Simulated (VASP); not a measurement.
# Ti (P6_3/mmc) in VASP: settings compared

The runs below take Ti through vibrations by perturbation theory, elastic constants, with PBE, r2SCAN+D3(BJ), PBEsol.

Everything below comes from runs of VASP 6.6.1. Logs are shortened: lines on timing, memory, paths and dates and some standing lists are left out, and cuts for length are marked.

**1. The cell of the first run**

The structure is hexagonal, space group P6_3/mmc (No. 194). The conventional cell has a = 2.950 Å, b = 2.950 Å, c = 4.680 Å, α = 90.00°, β = 90.00°, γ = 120.00°. Ti (site symmetry -6m2) has 12 Ti at 2.89 to 2.95 Å within 3.8 Å.

**2. Vibrations by perturbation theory, PBE**

Contents of INCAR:

```
SYSTEM = Ti
ALGO     = Normal         ! electronic algorithm
EDIFF    = 1E-8           ! SCF threshold, eV
ENCUT    = 500            ! plane-wave cutoff, eV
GGA      = PE             ! functional
GGA_COMPAT= .FALSE.      
IBRION   = 8              ! ionic algorithm
ISIF     = 2              ! what is computed and relaxed
ISMEAR   = -1             ! smearing method
LASPH    = .TRUE.         ! aspherical terms in the spheres
LCHARG   = .FALSE.        ! write CHGCAR
LREAL    = .FALSE.        ! projectors in reciprocal space
LWAVE    = .FALSE.        ! write WAVECAR
NELM     = 120            ! most SCF steps
NSW      = 1              ! ionic steps
PREC     = Accurate       ! precision mode
SIGMA    = 0.05           ! smearing width, eV
```

Contents of KPOINTS:

```
k-points
0
G
  7 7 5
  0 0 0
```

Contents of POSCAR:

```
Ti
1.0
    2.9500000000      0.0000000000      0.0000000000
   -1.4750000000      2.5547749412      0.0000000000
    0.0000000000      0.0000000000      4.6800000000
Ti
2
Direct
    0.6666666667      0.3333333333      0.7500000000
    0.3333333333      0.6666666667      0.2500000000
```

Potentials or basis: VASP PAW PBE potentials, release 64 (Ti_sv).

Started as:

```console
$ cat potpaw_PBE.64/Ti_sv/POTCAR > POTCAR
$ mpirun -np 1 vasp_std > vasp.out
```

OUTCAR:

```text
SYSTEM = Ti
   EDIFF = 1E-8
   ENCUT = 500
   GGA = PE
   IBRION = 8
   ISIF = 2
   ISMEAR = -1
   LASPH = .TRUE.
   LREAL = .FALSE.
   NELM = 120
   NSW = 1
   PREC = Accurate

 ion  position               nearest neighbor table
   1  0.667  0.333  0.750-   2 2.89   2 2.89   2 2.89   2 2.89   2 2.89   2 2.89
   2  0.333  0.667  0.250-   1 2.89   1 2.89   1 2.89   1 2.89   1 2.89   1 2.89

  LATTYP: Found a hexagonal cell.
 ALAT       =     2.9500000000
 C/A-ratio  =     1.5864406780

  Lattice vectors:

 A1 = (   2.9500000000,   0.0000000000,   0.0000000000)
 A2 = (  -1.4750000000,   2.5547749412,   0.0000000000)
 A3 = (   0.0000000000,   0.0000000000,   4.6800000000)

Analysis of symmetry for initial positions (statically):
=====================================================================
 Subroutine PRICEL returns:
 Original cell was already a primitive cell.

 Routine SETGRP: Setting up the symmetry group for a
 hexagonal supercell.

 Subroutine GETGRP returns: Found 24 space group operations
 (whereof 12 operations were pure point group operations)
 out of a pool of 24 trial point group operations.

The static configuration has the point symmetry D_3d.
 The point group associated with its full space group is D_6h.

Analysis of symmetry for dynamics (positions and initial velocities):
=====================================================================
 Subroutine PRICEL returns:
 Original cell was already a primitive cell.

 Routine SETGRP: Setting up the symmetry group for a
 hexagonal supercell.

 Subroutine GETGRP returns: Found 24 space group operations
 (whereof 12 operations were pure point group operations)
 out of a pool of 24 trial point group operations.

The dynamic configuration has the point symmetry D_3d.
 The point group associated with its full space group is D_6h.

 Subroutine INISYM returns: Found 24 space group operations
 (whereof 12 operations are pure point group operations),
[... 624 lines left out ...]
    -1.475000000  2.554774941  0.000000000     0.000000000  0.391423911  0.000000000
     0.000000000  0.000000000  4.680000000     0.000000000  0.000000000  0.213675214

 POSITION                                       TOTAL-FORCE (eV/Angst)
 -----------------------------------------------------------------------------------
      1.47500      0.85159      3.51000         0.000000      0.000000      0.000000
     -0.00000      1.70318      1.17000        -0.000000     -0.000000      0.000000
 -----------------------------------------------------------------------------------
    total drift:                               -0.000000      0.000000     -0.000000

  FREE ENERGIE OF THE ION-ELECTRON SYSTEM (eV)
  ---------------------------------------------------
  free  energy   TOTEN  =       -15.6723449236 eV

  energy  without entropy=      -15.6504184051  energy(sigma->0) =      -15.66138166

[... ionic steps 2 to 3 ...]

--------------------------------------- Ionic step        4  -------------------------------------------

------------------------ aborting loop because EDIFF is reached ----------------------------------------

[... ionic steps 5 to 5 ...]

--------------------------------------- Ionic step        6  -------------------------------------------

 Free energy of the ion-electron system (eV)
  ---------------------------------------------------
  ---------------------------------------------------
  free energy    TOTEN  =        -0.66469602 eV

  energy without entropy =       -0.66469602

------------------------ aborting loop because EDIFF is reached ----------------------------------------

 INTERNAL STRAIN TENSOR  FOR ION    1  DIRECTION 3   (eV/Angst):
 -----------------------------------------------------------------------------
     0.00996  0.00000  0.00000
     0.00000  0.00996 -0.00000
     0.00000 -0.00000 -0.02466

 INTERNAL STRAIN TENSOR FOR ION    2 for displacements in x,y,z  (eV/Angst):
          X           Y           Z          XY          YZ          ZX
  --------------------------------------------------------------------------------
  x     0.00000     0.00000     0.00000    -2.43009     0.00000     0.00000
  y    -2.43009     2.43009     0.00000     0.00000     0.00000     0.00000
  z    -0.00000     0.00000     0.00000     0.00000     0.00000     0.00000

 SECOND DERIVATIVES (NOT SYMMETRIZED)
 ------------------------------------
               1X          1Y          1Z          2X          2Y          2Z
  1X    -1.538955    0.000000    0.000000    1.538955   -0.000000    0.000000
  1Y    -0.000000   -1.538955    0.000000    0.000000    1.538955    0.000000
  1Z     0.000000   -0.000000   -2.001466   -0.000000    0.000000    2.001466
  2X     1.538955   -0.000000    0.000000   -1.538955    0.000000    0.000000
  2Y     0.000000    1.538955    0.000000   -0.000000   -1.538955    0.000000
  2Z    -0.000000    0.000000    2.001466    0.000000   -0.000000   -2.001466

 Eigenvectors and eigenvalues of the dynamical matrix
 ----------------------------------------------------

   1 f  =    4.520253 THz    28.401589 2PiTHz  150.779418 cm-1    18.694257 meV
             X         Y         Z           dx          dy          dz
      1.475000  0.851592  3.510000     0.000000    0.000000   -0.707107
     -0.000000  1.703183  1.170000    -0.000000   -0.000000    0.707107
[... 11 lines left out ...]
   4 f  =    0.000000 THz     0.000000 2PiTHz    0.000000 cm-1     0.000000 meV
             X         Y         Z           dx          dy          dz
      1.475000  0.851592  3.510000    -0.041236   -0.116373   -0.696245
     -0.000000  1.703183  1.170000    -0.041236   -0.116373   -0.696245

   5 f/i=    0.000000 THz     0.000000 2PiTHz    0.000002 cm-1     0.000000 meV
             X         Y         Z           dx          dy          dz
      1.475000  0.851592  3.510000    -0.565939   -0.411402    0.102281
     -0.000000  1.703183  1.170000    -0.565939   -0.411402    0.102281

   6 f/i=    0.000000 THz     0.000001 2PiTHz    0.000003 cm-1     0.000000 meV
             X         Y         Z           dx          dy          dz
      1.475000  0.851592  3.510000     0.421915   -0.563211    0.069149
     -0.000000  1.703183  1.170000     0.421915   -0.563211    0.069149

--------------------------------------------------------------------------------------------------------

 ELASTIC MODULI CONTR FROM IONIC RELAXATION (kBar)
 Direction    XX          YY          ZZ          XY          YZ          ZX
 --------------------------------------------------------------------------------
 XX        -174.3051    174.3051      0.0000      0.0000     -0.0000      0.0000
 YY         174.3051   -174.3051     -0.0000     -0.0000      0.0000      0.0000
 ZZ           0.0000     -0.0000     -0.0000     -0.0000      0.0000      0.0000
 XY           0.0000     -0.0000     -0.0000   -174.3051     -0.0000      0.0000
 YZ          -0.0000      0.0000      0.0000     -0.0000     -0.0000      0.0000
 ZX           0.0000      0.0000      0.0000      0.0000      0.0000      0.0000
 --------------------------------------------------------------------------------
```

It took 4.4 min on 1 thread of Intel Xeon 8259CL, shared host; peak memory 0.19 GiB.

Results:

```yaml
Highest_phonon_frequency_at_Γ: 151 cm⁻¹
```

Phonon frequencies in cm⁻¹ (negative: imaginary):
```tsv
q point	frequencies
(0.000, 0.000, 0.000)	0 0 0 132 132 151
```

Caveat: the cell stands under pressure or tension, which shifts response properties.

**3. Elastic constants, r2SCAN+D3(BJ)**

Contents of INCAR:

```
SYSTEM = Ti
ALGO     = Normal         ! electronic algorithm
EDIFF    = 1E-8           ! SCF threshold, eV
ENCUT    = 550            ! plane-wave cutoff, eV
GGA_COMPAT= .FALSE.      
IBRION   = 6              ! ionic algorithm
ISIF     = 3              ! what is computed and relaxed
ISMEAR   = 1              ! smearing method
IVDW     = 12             ! dispersion correction
LASPH    = .TRUE.         ! aspherical terms in the spheres
LCHARG   = .FALSE.        ! write CHGCAR
LMIXTAU  = .TRUE.       
LREAL    = .FALSE.        ! projectors in reciprocal space
LWAVE    = .FALSE.        ! write WAVECAR
METAGGA  = R2SCAN         ! meta-GGA
NELM     = 120            ! most SCF steps
NFREE    = 2            
NSW      = 1              ! ionic steps
POTIM    = 0.015          ! step
PREC     = Accurate       ! precision mode
SIGMA    = 0.05           ! smearing width, eV
VDW_A1   = 0.49484001   
VDW_A2   = 5.73083694   
VDW_S6   = 1.0          
VDW_S8   = 0.78981345
```

Contents of KPOINTS:

```
k-points
0
G
  9 9 5
  0 0 0
```

POSCAR is that of step 2.

Potentials or basis: VASP PAW PBE potentials, release 64 (Ti_sv).

Started as:

```console
$ cat potpaw_PBE.64/Ti_sv/POTCAR > POTCAR
$ mpirun -np 1 vasp_std > vasp.out
```

Wall time 38 min (1 thread of AMD EPYC 9R45 (Zen 5), shared host); peak memory 0.25 GiB.

The run converged. Its results:

| Item | Value |
| --- | --- |
| Voigt bulk modulus | 108 GPa |
| Highest phonon frequency at Γ | 154 cm⁻¹ |
| Dispersion energy per atom | -0.280 eV |

Phonon frequencies in cm⁻¹ (negative: imaginary):
```tsv
q point	frequencies
(0.000, 0.000, 0.000)	0 0 0 139 139 154
```

Elastic tensor in Voigt notation (GPa, in the Cartesian axes of the cell as first typed):
```
157  81  80   0   0   0
 81 157  80   0   0   0
 80  80 170   0   0   0
  0   0   0  61   0   0
  0   0   0   0  61   0
  0   0   0   0   0  38
```

Clamped-ion elastic tensor (GPa):
```
184  54  80   0   0   0
 54 184  80   0   0   0
 80  80 170   0   0   0
  0   0   0  61   0   0
  0   0   0   0  61   0
  0   0   0   0   0  65
```

On the elastic constants: the pressures along x, y and z are −4.1, −4.1 and −5.3 GPa, from the first "in kB" line of OUTCAR. VASP's IBRION = 6 tables leave the pressure out of the nine constants of the upper-left block (C11, C12, …, C33). This is a convention, and it matters only for a stressed cell: the moduli and the test of stability need the slopes of stress against strain, which include it. So each of those nine had the mean of the pressures along its two axes added, and the others, such as C44, are unchanged. For a stress that isn't hydrostatic this is approximate, and the constants may still be off by about 1.2 GPa. That makes C11 157 GPa in place of 161, and the Voigt bulk modulus 108 GPa in place of 112.

Caveat: the cell is under stress, which shifts elastic constants; the PAW data sets were made with another functional, which shifts forces and pressure a little.

(Continued in part 2 of 2.)
